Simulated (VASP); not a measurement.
# Si4Cl in VASP: single point with r2SCAN

Aim: the single point of Si4Cl with r2SCAN.

All numbers are computed with VASP 6.6.1; they aren't measurements. Logs are shortened: lines on timing, memory, paths and dates and some standing lists are left out, and cuts for length are marked.

## Step 1: The cell of the first run

The cell holds a slab with vacuum, 10 atoms: a = 3.849 Å, b = 3.849 Å, c = 28.375 Å, α = 90.00°, β = 90.00°, γ = 120.00°.

## Step 2: Single point, r2SCAN

POSCAR

```
Si4Cl
1.0
    3.8494750750     -0.0000000289      0.0000000000
   -1.9247375125      3.3337432207      0.0000000000
    0.0000000000      0.0000000000     28.3749676327
Si Cl
8 2
Direct
    0.0000000000      0.0000000000      0.3205757995
    0.6666666667      0.3333333333      0.3476805992
    0.6666666667      0.3333333333      0.4307985857
    0.3333333333      0.6666666667      0.4584959741
    0.3333333333      0.6666666667      0.5415054022
    0.0000000000      0.0000000000      0.5692028359
    0.0000000000      0.0000000000      0.6523207109
    0.6666666667      0.3333333333      0.6794256771
    0.6666666667      0.3333333333      0.7520977898
    0.0000000000      0.0000000000      0.2479036792
```

INCAR.step1

```
SYSTEM = Si4Cl
PREC = Accurate
ENCUT = 440
ISMEAR = 0
SIGMA = 0.03
LREAL = .False.
LASPH = .True.
NELM = 120
LDIPOL = .True.
IDIPOL = 3
DIPOL = 0.5 0.5 0.500
NBANDS = 34
GGA = PE
ALGO = Normal
EDIFF = 1E-5
LWAVE = .True.
LCHARG = .False.
GGA_COMPAT = .False.
NELMDL = -8
```

INCAR.step2

```
SYSTEM = Si4Cl
PREC = Accurate
ENCUT = 440
EDIFF = 1E-6
ISMEAR = 0
SIGMA = 0.03
LREAL = .False.
LASPH = .True.
NELM = 120
ALGO = Normal
ISIF = 2
LWAVE = .False.
LCHARG = .False.
LDIPOL = .True.
IDIPOL = 3
DIPOL = 0.5 0.5 0.500
METAGGA = R2SCAN
LMIXTAU = .True.
NBANDS = 34
ISTART = 1
GGA_COMPAT = .False.
```

KPOINTS

```
regular mesh
0
Gamma
  9 9 1
  0 0 0
```

Potentials or basis: VASP PAW PBE potentials, release 64 (Si, Cl).

Started as:

```
$ cat potpaw_PBE.64/Si/POTCAR potpaw_PBE.64/Cl/POTCAR > POTCAR
$ cp INCAR.step1 INCAR
$ mpirun -np 1 vasp_std > vasp.out
$ cp INCAR.step2 INCAR
$ mpirun -np 1 vasp_std > vasp.out
```

OUTCAR:

```text
SYSTEM = Si4Cl
   PREC = Accurate
   ENCUT = 440
   EDIFF = 1E-6
   ISMEAR = 0
   LREAL = .False.
   LASPH = .True.
   NELM = 120
   ISIF = 2
   METAGGA = R2SCAN
   ISTART = 1

 ion  position               nearest neighbor table
   1  0.000  0.000  0.321-  10 2.06   2 2.35   2 2.35   2 2.35
   2  0.667  0.333  0.348-   1 2.35   1 2.35   1 2.35   3 2.36
   3  0.667  0.333  0.431-   4 2.36   4 2.36   4 2.36   2 2.36
   4  0.333  0.667  0.458-   5 2.36   3 2.36   3 2.36   3 2.36
   5  0.333  0.667  0.542-   4 2.36   6 2.36   6 2.36   6 2.36
   6  0.000  0.000  0.569-   5 2.36   5 2.36   5 2.36   7 2.36
   7  0.000  0.000  0.652-   8 2.35   8 2.35   8 2.35   6 2.36
   8  0.667  0.333  0.679-   9 2.06   7 2.35   7 2.35   7 2.35
   9  0.667  0.333  0.752-   8 2.06
  10  0.000  0.000  0.248-   1 2.06

  LATTYP: Found a hexagonal cell.
 ALAT       =     3.8494750750
 C/A-ratio  =     7.3711264731

  Lattice vectors:

 A1 = (   3.8494750750,  -0.0000000289,   0.0000000000)
 A2 = (  -1.9247375125,   3.3337432207,   0.0000000000)
 A3 = (   0.0000000000,   0.0000000000,  28.3749676327)

Analysis of symmetry for initial positions (statically):
=====================================================================
 Subroutine PRICEL returns:
 Original cell was already a primitive cell.

 Routine SETGRP: Setting up the symmetry group for a
 hexagonal supercell.

 Subroutine GETGRP returns: Found 12 space group operations
 (whereof  6 operations were pure point group operations)
 out of a pool of 24 trial point group operations.

The static configuration has the point symmetry C_3v.
 The point group associated with its full space group is D_3d.

Analysis of symmetry for dynamics (positions and initial velocities):
=====================================================================
 Subroutine PRICEL returns:
 Original cell was already a primitive cell.

 Routine SETGRP: Setting up the symmetry group for a
 hexagonal supercell.

 Subroutine GETGRP returns: Found 12 space group operations
 (whereof  6 operations were pure point group operations)
 out of a pool of 24 trial point group operations.

The dynamic configuration has the point symmetry C_3v.
 The point group associated with its full space group is D_3d.

 Subroutine INISYM returns: Found 12 space group operations
 (whereof  6 operations are pure point group operations),
 and found     1 'primitive' translations

----------------------------------------------------------------------------------------

                                     Primitive cell

  volume of cell :     364.1405

  direct lattice vectors                    reciprocal lattice vectors
     3.849475075 -0.000000029  0.000000000     0.259775680  0.149981556  0.000000000
    -1.924737512  3.333743221  0.000000000     0.000000002  0.299963116  0.000000000
     0.000000000  0.000000000 28.374967633     0.000000000  0.000000000  0.035242331

  length of vectors
     3.849475075  3.849475075 28.374967633     0.299963116  0.299963116  0.035242331

  position of ions in fractional coordinates (direct lattice)
     0.000000000  0.000000000  0.320575799
     0.666666667  0.333333333  0.347680599
     0.666666667  0.333333333  0.430798586
     0.333333333  0.666666667  0.458495974
     0.333333333  0.666666667  0.541505402
     0.000000000  0.000000000  0.569202836
     0.000000000  0.000000000  0.652320711
     0.666666667  0.333333333  0.679425677
     0.666666667  0.333333333  0.752097790
     0.000000000  0.000000000  0.247903679

  ion indices of the primitive-cell ions
   primitive index   ion index
                 1           1
                 2           2
                 3           3
                 4           4
                 5           5
                 6           6
                 7           7
                 8           8
                 9           9
                10          10

----------------------------------------------------------------------------------------

 KPOINTS: regular mesh

Automatic generation of k-mesh.
 Grid dimensions read from file:
 generate k-points for:    9    9    1

 Generating k-lattice:

  Cartesian coordinates                     Fractional coordinates (reciprocal lattice)
     0.028863964  0.016664617  0.000000000     0.111111111  0.000000000  0.000000000
     0.000000000  0.033329235  0.000000000     0.000000000  0.111111111  0.000000000
     0.000000000  0.000000000  0.035242331     0.000000000  0.000000000  1.000000000

  Length of vectors
     0.033329235  0.033329235  0.035242331

  Shift w.r.t. Gamma in fractional coordinates (k-lattice)
     0.000000000  0.000000000  0.000000000

 Subroutine IBZKPT returns following result:
 ===========================================

 Found     12 irreducible k-points:

 Following reciprocal coordinates:
            Coordinates               Weight
  0.000000  0.000000  0.000000      1.000000
  0.111111  0.000000  0.000000      6.000000
  0.222222 -0.000000  0.000000      6.000000
  0.333333 -0.000000  0.000000      6.000000
  0.444444 -0.000000  0.000000      6.000000
  0.111111  0.111111  0.000000      6.000000
  0.222222  0.111111  0.000000     12.000000
  0.333333  0.111111  0.000000     12.000000
  0.444444  0.111111  0.000000      6.000000
  0.222222  0.222222  0.000000      6.000000
  0.333333  0.222222  0.000000     12.000000
  0.333333  0.333333  0.000000      2.000000
   k-points           NKPTS =     12   k-points in BZ     NKDIM =     12   number of bands    NBANDS=     34
   number of dos      NEDOS =    301   number of ions     NIONS =     10
   total plane-waves  NPLWV = 153664
   dimension x,y,z NGX =    28 NGY =   28 NGZ =  196
   dimension x,y,z NGXF=    56 NGYF=   56 NGZF=  392
   ions per type =               8   2
   NGX,Y,Z   is equivalent  to a cutoff of  12.09, 12.09, 11.48 a.u.
   NGXF,Y,Z  is equivalent  to a cutoff of  24.18, 24.18, 22.97 a.u.
 SYSTEM =  Si4Cl
   PREC   = accura    normal or accurate (medium, high low for compatibility)
   ISTART =      1    job   : 0-new  1-cont  2-samecut
   ICHARG =      0    charge: 1-file 2-atom 10-const
   ISPIN  =      1    spin polarized calculation?
   LNONCOLLINEAR =      F non collinear calculations
   LSORBIT =      F    spin-orbit coupling
   LASPH  =      T    aspherical Exc in radial PAW
   ENCUT  =  440.0 eV  32.34 Ry    5.69 a.u.   6.58  6.58 48.53*2*pi/ulx,y,z
   NELM   =    120;   NELMIN=  2; NELMDL=  0     # of ELM steps
   EDIFF  = 0.1E-05   stopping-criterion for ELM
   LREAL  =      F    real-space projection
   EDIFFG = 0.1E-04   stopping-criterion for IOM
   NSW    =      0    number of steps for IOM
   IBRION =     -1    ionic relax: 0-MD 1-quasi-New 2-CG
   NFREE  =      0    steps in history (QN), initial steepest desc. (CG)
   ISIF   =      2    stress and relaxation
   ISYM   =      2    0-nonsym 1-usesym 2-fastsym
   POTIM  = 0.5000    time-step for ionic-motion
   TEBEG  =    0.0;   TEEND  =   0.0 temperature during run
   PSTRESS=    0.0 pullay stress
   NELECT =      46.0000    total number of electrons
   NUPDOWN=      -1.0000    fix difference up-down
   EMIN   =  10.00;   EMAX   =-10.00  energy-range for DOS
   EFERMI =   0.00;   METHOD = LEGACY
   ISMEAR =     0;   SIGMA  =   0.03  broadening in eV -4-tet -1-fermi 0-gaus
   EFERMI_NEDOS =   21; number of points for ismear=-14 and -15
   IALGO  =     38    algorithm
   IMIX   =      4    mixing-type and parameters
     AMIX     =   0.40;   BMIX     =  1.00
     AMIX_MAG =   1.60;   BMIX_MAG =  1.00
  volume/ion in A,a.u.               =      36.41       245.73
  Fermi-wavevector in a.u.,A,eV,Ry     =   0.821431  1.552280  9.180516  0.674749
  Thomas-Fermi vector in A             =   1.932589
   LORBIT       =      0    0 simple, 1 ext, 2 COOP (PROOUT), +10 PAW based schemes
   METAGGA = R2SCAN    functional components
   LHFCALC =     F    Hartree Fock is set to
   AEXX    =    0.0000 exact exchange contribution
   IVDW    =     0    specifies the selected vdW correction
   LEPSILON=     F    determine dielectric tensor
   LRPA    =     F    only Hartree local field effects (RPA)
 non-spin polarized calculation
 Gauss-broadening in eV      SIGMA  =   0.03
  energy-cutoff  :      440.00
  volume of cell :      364.14
 maximum number of plane-waves:      7717
 NGX is ok and might be reduce to    28
   NGX = 13   NGY = 13   NGZ = 97

 number of electron      46.0000001 magnetization

 dipolmoment           0.000000      0.000000      0.000033 electrons x Angstroem

 Free energy of the ion-electron system (eV)
  ---------------------------------------------------
  ext. energy  EPLUGINS =         0.00000000
  ---------------------------------------------------
  free energy    TOTEN  =       -85.42897585 eV

  energy without entropy =      -85.42897585  energy(sigma->0) =      -85.42897585

 E-fermi :   0.3946     XC(G=0):  -5.8269

 val. band max:        0.2056301855   @ k =   0.0000   0.0000   0.0000
 cond. band min:       1.2801256556   @ k =   0.4444  -0.0000   0.0000
 fundamental gap:      1.0744954701
 Fermi energy:         0.3945534869

 k-point     1 :       0.0000    0.0000    0.0000
  band No.  band energies     occupation
      1     -16.4007      2.00000
      2     -16.4002      2.00000
      3     -12.0638      2.00000
      4     -11.5057      2.00000
      5     -10.7317      2.00000
      6     -10.0597      2.00000
[... 26 lines left out ...]
     33       3.8822      0.00000
     34       4.0082      0.00000
[... 376 lines left out ...]
      4      -8.8219      2.00000
      5      -8.8216      2.00000
      6      -7.8840      2.00000
[... 26 lines left out ...]
     33       6.5776      0.00000
     34       6.6763      0.00000

------------------------ aborting loop because EDIFF is reached ----------------------------------------

 vacuum level on the upper side and lower side of the slab       (xc-potential included)        -0.210        -0.200

  FORCE on cell =-STRESS in cart. coord.  units (eV):
  Direction    XX          YY          ZZ          XY          YZ          ZX
  --------------------------------------------------------------------------------------
  -------------------------------------------------------------------------------------
  Total        0.2126952      0.2126952     -0.4904270     -0.0000000     -0.0000000      0.0000000
  in kB        0.9358351      0.9358351     -2.1578234     -0.0000000     -0.0000000      0.0000000
  external PRESSURE =      -0.0953844 kB  Pullay stress =       0.0000000 kB

 VOLUME and BASIS-vectors are now :
 -----------------------------------------------------------------------------
  energy-cutoff  :      440.00
  volume of cell :      364.14
      direct lattice vectors                 reciprocal lattice vectors
     3.849475075 -0.000000029  0.000000000     0.259775680  0.149981556  0.000000000
    -1.924737512  3.333743221  0.000000000     0.000000002  0.299963116  0.000000000
     0.000000000  0.000000000 28.374967633     0.000000000  0.000000000  0.035242331

 POSITION                                       TOTAL-FORCE (eV/Angst)
 -----------------------------------------------------------------------------------
      0.00000      0.00000      9.09633         0.000000      0.000000     -0.035004
      1.92474      1.11125      9.86543        -0.000000     -0.000000     -0.000284
      1.92474      1.11125     12.22390         0.000000      0.000000     -0.000825
      0.00000      2.22250     13.00981         0.000000     -0.000000      0.001922
      0.00000      2.22250     15.36520        -0.000000      0.000000     -0.001922
      0.00000      0.00000     16.15111        -0.000000     -0.000000      0.000825
      0.00000      0.00000     18.50958         0.000000      0.000000      0.000284
      1.92474      1.11125     19.27868        -0.000000     -0.000000      0.035004
      1.92474      1.11125     21.34075         0.000000      0.000000     -0.053992
      0.00000      0.00000      7.03426        -0.000000      0.000000      0.053992
 -----------------------------------------------------------------------------------
    total drift:                                0.000000     -0.000002      0.001602

  FREE ENERGIE OF THE ION-ELECTRON SYSTEM (eV)
  ---------------------------------------------------
  free  energy   TOTEN  =       -85.4289758515 eV

  energy  without entropy=      -85.4289758515  energy(sigma->0) =      -85.42897585

 vacuum level on the upper side and lower side of the slab         5.891         5.895
```

Wall time 7.9 min (1 thread of Intel Xeon 8481C, shared host); peak memory 0.44 GiB.

What came out:

```
Free energy            : -85.4290 eV
Largest force          : 0.054 eV/Å
Band gap on the k mesh : 1.07 eV (least direct gap 1.91 eV)
```

Forces on the atoms (eV/Å):
```
Si   0.000  0.000 -0.035
Si   0.000  0.000  0.000
Si   0.000  0.000 -0.001
Si   0.000  0.000  0.002
Si   0.000  0.000 -0.002
Si   0.000  0.000  0.001
Si   0.000  0.000  0.000
Si   0.000  0.000  0.035
Cl   0.000  0.000 -0.054
Cl   0.000  0.000  0.054
```

Levels at points of the mesh, in eV from the valence-band top:
```tsv
k point	band 19	band 20	band 21	band 22	band 23	band 24	band 25	band 26	band 27	band 28
(0.00, 0.00, 0.00)	-0.75	-0.27	-0.27	0.00	0.00	1.91	1.97	2.35	2.57	3.10
```

Caveat: the PAW data sets were made with another functional, which shifts forces and pressure a little.
